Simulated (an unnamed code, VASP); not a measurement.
**Two plane-wave programs on YbTi3**

```xyz
4
Lattice="5.4205 0.0000 0.0000 0.0000 5.4205 0.0000 0.0000 0.0000 2.8469" Properties=species:S:1:pos:R:3 pbc="T T T"
Yb    0.0000    0.0000    1.4235
Ti    2.7102    0.0000    1.4235
Ti    0.0000    2.7102    1.4235
Ti    2.7102    2.7102    1.4235
```

Alike in both runs: functional PBE; k mesh 4 × 4 × 6; occupations gaussian, width 0.1 eV; no spin polarisation.

The unnamed code relaxed the structure, and its values are those at the end. VASP's run is a single point on that final structure, the one shown.

|  | VASP | unnamed code |
| --- | --- | --- |
| version | VASP 6.6.1 | unnamed code |
| potentials or method | VASP PAW PBE potentials, release 64 (Yb, Ti_sv) | scalar-relativistic, plane waves, PAW |
| plane-wave cutoff (eV) | 520 | 420 |
| valence electrons in the cell | 60 | 60 |

VASP gave:

```
gap on the k mesh at the Fermi level (eV) : none
pressure (GPa)                            : 0.1
```

Q: Which values does the unnamed code return?

A: gap on the k mesh at the Fermi level (eV): none; pressure (GPa): 0.2.

A gap of «none» marks a metal or a gap that the smearing closes.

The k mesh is coarse, so the values compare programs but aren't converged. Spin-orbit coupling is off throughout.

Time and hardware:

- unnamed code: 49 s of wall time on 1 thread of an Arm Neoverse V1, started by `dft run input.yaml --threads 1 --pin off --max-ram 2560MiB --backend cpu --events-out ev --progress --plain --runs-dir out`.

Each time is that of a single run on a host shared with other jobs, which can slow it. The unnamed code's time covers its whole relaxation, of 8 steps. The unnamed code was a development build.
